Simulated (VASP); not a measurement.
LiCl, 2 atoms in the cell. It takes space group Fm-3m (No. 225, cubic). Conventional cell: a = 5.197 Å, b = 5.197 Å, c = 5.197 Å, α = 90.00°, β = 90.00°, γ = 90.00°. Li (site symmetry m-3m) has 6 Cl at 2.60 Å within 3.4 Å. Within 3.4 Å of Cl (site symmetry m-3m) lie 6 Li at 2.60 Å. 

```yaml
Program: VASP 6.6.1
Task: single point
Functional: LDA
Potentials_or_basis: VASP PAW LDA potentials, release 64 (Li_sv, Cl)
Cutoff: 750 eV
k_mesh: 7 × 7 × 7
Occupations: fermi-dirac, width 0.05 eV
Spin: no spin polarisation
Dipole_correction: no
Further_INCAR_settings: ALGO = Normal; EDIFF = 1e-06; NBANDS = 12
```

Potentials or basis: VASP PAW LDA potentials, release 64 (Li_sv, Cl).

Launch:

```bash
$ cat potpaw_LDA.64/Li_sv/POTCAR potpaw_LDA.64/Cl/POTCAR > POTCAR
$ mpirun -np 1 vasp_std > vasp.out
```

Hardware: 1 thread of Intel Xeon 8481C (shared host).

Task: How long does it take, and how much memory?

Result: It took 12 s on 1 thread of Intel Xeon 8481C, on a shared host, peak memory 0.17 GiB. Counts: scf iterations 11, k points 20.
